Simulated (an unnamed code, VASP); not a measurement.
## PbSe: VASP beside the unnamed code

The input POSCAR:

```
PbSe
1.0
    0.0000000000      3.4232041378      3.4232041378
    3.4232041378      0.0000000000      3.4232041378
    3.4232041378      3.4232041378      0.0000000000
Pb Se
1 1
Direct
    0.0000000000      0.0000000000      0.0000000000
    0.2500000000      0.2500000000      0.2500000000
```

File INCAR.step1:

```
PREC = Accurate ; ENCUT = 520
EDIFF = 1E-5 ; ISMEAR = 0
SIGMA = 0.01 ; LREAL = F
LASPH = T ; NELM = 100
ALGO = Normal ; ISIF = 2
LWAVE = T ; LCHARG = F
NBANDS = 17 ; GGA = PE
```

INCAR.step2

```
PREC = Accurate ; ENCUT = 520
EDIFF = 1E-7 ; ISMEAR = 0
SIGMA = 0.01 ; LREAL = F
LASPH = T ; NELM = 100
ALGO = Normal ; ISIF = 2
LWAVE = F ; LCHARG = F
GGA = PE ; LHFCALC = T
AEXX = 0.25 ; PRECFOCK = Normal
NBANDS = 17 ; ISTART = 1
```

The input KPOINTS:

```
regular mesh
0
Gamma
  4 4 4
```

Input for the unnamed code:

```yaml
crystal:
  lattice:
    - [0.0, 3.4232041378, 3.4232041378]
    - [3.4232041378, 0.0, 3.4232041378]
    - [3.4232041378, 3.4232041378, 0.0]
  atoms:
    - { symbol: Pb, position: [0.0, 0.0, 0.0] }
    - { symbol: Se, position: [0.25, 0.25, 0.25] }
kpoints:
  mp_grid: { grid: [4, 4, 4] }
  band_path:
    path:
      - [0.0, 0.0, 0.0]
      - [-0.5, -0.5, 0.0]
      - [-0.375, -0.375, 0.25]
      - [-0.375, 0.0, 0.375]
      - [0.0, 0.0, 0.5]
      - [-0.5, -0.25, 0.25]
      - [0.25, -0.5, -0.25]
      - [0.0, 0.5, 0.5]
    npoints: 1
hamiltonian:
  xc: pbe0
scf:
  occupations: { method: fixed }
  n_extra_bands: 4
output:
  forces: true
  stress: true
  eigenvalues: true
  write_density: true
  write_potential: true
  elf: true
  volumetric_format: npy
```

Alike in both runs: task single point; functional PBE0; k mesh 4 × 4 × 4; no spin polarisation.

|  | VASP | unnamed code |
| --- | --- | --- |
| version | VASP 6.6.1 | unnamed code |
| potentials or method | VASP PAW PBE potentials, release 64 (Pb_d, Se) | plane waves, PAW |
| plane-wave cutoff (eV) | 520 | 420 |
| occupations | gaussian, width 0.01 eV | fixed |
| valence electrons in the cell | 20 | 30 |

```csv
,VASP,unnamed code,unnamed code less VASP
gap on the k mesh at the Fermi level (eV),1.73,1.68,-0.049
pressure (GPa),0.0,0.1,+0.13
```

VASP's potentials hold 20 valence electrons a cell and the unnamed code's 30, so a difference there can come from the potentials and not from the codes. The unnamed code's warnings: stress exchange threshold loose, stress scf threshold loose.

Spin-orbit coupling is off throughout.

Cost of the runs:

|  | VASP | unnamed code |
| --- | --- | --- |
| wall time | not given | 52 s |
| run on | 1 core | 2 threads |
| processor | Intel Xeon Platinum 8259CL (Skylake/Cascade Lake) | Arm Neoverse V1 |
| launch command | `mpirun -np 1 vasp_std > vasp.out` | `dft run input.yaml --threads 2 --pin off --max-ram 2211MiB --backend cpu --events-out ev --progress --plain --runs-dir out` |

Each run was timed once on a host shared with other jobs, which can slow it. A time includes anything else that the run computed. The unnamed code was a development build. These times show the scale of the cost.
